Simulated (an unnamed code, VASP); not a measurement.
## One calculation of WS2, two programs

INCAR

```
SYSTEM = WS2
ALGO = Normal ; EDIFF = 1E-6
ENCUT = 520 ; GGA = PE
ISIF = 2 ; ISMEAR = 0
LASPH = .True. ; LCHARG = .False.
LREAL = .False. ; LWAVE = .False.
NBANDS = 35 ; NELM = 80
PREC = Accurate ; SIGMA = 0.05
```

Contents of KPOINTS:

```
k-points
0
Gamma
  12 12 2
  0 0 0
```

POSCAR

```
WS2
1.0
    3.1877810946      0.0000000000      0.0000000000
   -1.5938905473      2.7606994096      0.0000000000
    0.0000000000      0.0000000000     14.7749679767
W S
2 4
Direct
    0.3333333333      0.6666666667      0.2500000000
    0.6666666667      0.3333333333      0.7500000000
    0.2965954649      0.6397726804      0.6436696682
    0.6666666667      0.3333333333      0.1436696682
    0.3700712018      0.6935606529      0.8563303318
    0.6666666667      0.3333333333      0.3563303318
```

Input for the unnamed code:

```yaml
crystal:
  lattice:
    - [3.1877810946, 0.0, 0.0]
    - [-1.5938905473, 2.7606994096, 0.0]
    - [0.0, 0.0, 14.7749679767]
  atoms:
    - { symbol: W, position: [0.3333333333, 0.6666666667, 0.25] }
    - { symbol: W, position: [0.6666666667, 0.3333333333, 0.75] }
    - { symbol: S, position: [0.2965954649, 0.6397726804, 0.6436696682] }
    - { symbol: S, position: [0.6666666667, 0.3333333333, 0.1436696682] }
    - { symbol: S, position: [0.3700712018, 0.6935606529, 0.8563303318] }
    - { symbol: S, position: [0.6666666667, 0.3333333333, 0.3563303318] }
basis:
  ecutwfc: 420
kpoints:
  mp_grid: { grid: [12, 12, 2] }
hamiltonian:
  xc: pbe
scf:
  occupations: { method: gaussian, width: 0.05 }
output:
  forces: true
  stress: true
  eigenvalues: true
```

Change from the starting cell: mode 7 (286.6 1/cm) frozen in, largest displacement +0.105 Å.

Alike in both runs: task single point; functional PBE; k mesh 12 × 12 × 2; occupations gaussian, width 0.05 eV; no spin polarisation.

|  | VASP | unnamed code |
| --- | --- | --- |
| version | VASP 6.6.1 | unnamed code |
| potentials or method | VASP PAW PBE potentials, release 64 (W_sv, S) | scalar-relativistic, plane waves, PAW |
| plane-wave cutoff (eV) | 520 | 420 |
| valence electrons in the cell | 52 | 52 |

```csv
,VASP,unnamed code,unnamed code less VASP
gap on the k mesh at the Fermi level (eV),1.62,1.60,-0.014
least direct gap on the mesh (eV),1.78,1.78,-0.003
pressure (GPa),0.3,0.3,+0.04
"traceless stress, the component that is largest in VASP (GPa)",-2.78,-2.77,+0.001
rms of the force components (eV/Å),0.345,0.345,-0.0001
```

Atom by atom the forces differ by 0.001 eV/Å (rms over components).

Neither program's run includes spin-orbit coupling.

How long it took:

|  | unnamed code | VASP |
| --- | --- | --- |
| wall time | 12 s | not given |
| run on | 2 threads | 1 core |
| processor | Intel Xeon 6975P-C (Granite Rapids) | Intel Xeon Platinum 8488C (Sapphire Rapids) |
| launch command | `dft run input.yaml --threads 2 --pin off --max-ram 5120MiB --backend cpu --events-out ev --progress --plain --runs-dir out` | `mpirun -np 1 vasp_std > vasp.out` |

Each run was timed once on a shared host, so it is rough. A run may also have computed things that aren't shown. The unnamed code was a development build.
